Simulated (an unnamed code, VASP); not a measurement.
**Cu2ICl in VASP and in the unnamed code**

```xyz
8
Lattice="6.7550 0.0000 0.0000 0.0000 4.1426 0.0000 0.0000 0.0000 6.9844" Properties=species:S:1:pos:R:3 pbc="T T T"
Cu    3.6006    0.0000    5.1938
Cu    6.7431    2.0713    5.2826
Cu    3.6005    0.0000    1.7907
Cu    6.7431    2.0713    1.7018
I     1.1744    0.0000    3.4922
I     2.4115    2.0713    0.0000
Cl    4.5995    2.0713    3.4922
Cl    5.7466    0.0000    0.0000
```

Alike in both runs: task single point; functional PBE; k mesh 5 × 8 × 5; no spin polarisation.

```csv
,VASP,unnamed code
version,VASP 6.6.1,unnamed code
potentials or method,"VASP PAW PBE potentials, release 64 (Cu, I, Cl)",PAW plane waves
plane-wave cutoff (eV),520,420
occupations,"fermi-dirac, width 0.1 eV",fermi-dirac
valence electrons in the cell,72,124
```

VASP gave:

| Property | Result |
| --- | --- |
| pressure (GPa) | -5.6 |
| traceless stress, the component that is largest in VASP (GPa) | -1.98 |
| rms of the force components (eV/Å) | 0.084 |

Problem. Which values does the unnamed code return?

Solution. Pressure (GPa): -5.5; traceless stress, the component that is largest in VASP (GPa): -1.98; rms of the force components (eV/Å): 0.083.

Atom by atom the forces differ by 0.002 eV/Å (rms over components). VASP's potentials hold 72 valence electrons a cell and the unnamed code's 124, so a difference there can come from the potentials and not from the codes. The unnamed code's warnings: structure snapped to symmetry.

Spin-orbit coupling is off throughout.
